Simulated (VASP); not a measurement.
A run of VASP 6.6.1:

INCAR

```
  PREC = Accurate
  ENCUT = 520
  EDIFF = 1E-7
  ISMEAR = -1
  SIGMA = 0.05
  LREAL = False
  LASPH = True
  NELM = 150
  ALGO = Normal
  ISIF = 2
  LWAVE = False
  LCHARG = False
  ISPIN = 2
  MAGMOM = 4 0
  LORBIT = 11
  LMAXMIX = 4
  GGA = PE
  NBANDS = 24
```

File KPOINTS:

```
Automatic mesh
0
Gamma
  12 12 12
```

The input POSCAR:

```
MnHg
1.0
    2.8627260329      0.0000000000      0.0000000000
    0.0000000000      2.8627260329      0.0000000000
    0.0000000000      0.0000000000      2.8844925021
Mn Hg
1 1
Direct
    0.5000000000      0.5000000000      0.5000000000
    0.0000000000      0.0000000000      0.0000000000
```

Potentials or basis: VASP PAW PBE potentials, release 64 (Mn_pv, Hg).

Launch:

```console
$ cat potpaw_PBE.64/Mn_pv/POTCAR potpaw_PBE.64/Hg/POTCAR > POTCAR
$ mpirun -np 1 vasp_std > vasp.out
```

Hardware: 1 thread of Intel(R) Xeon(R) 6975P-C (Granite Rapids) (shared host).

Question: Estimate the wall time of this run.

Answer: It took 64 s on 1 thread of Intel(R) Xeon(R) 6975P-C (Granite Rapids), on a shared host, peak memory 0.28 GiB. Counts: scf iterations 15, k points 196.
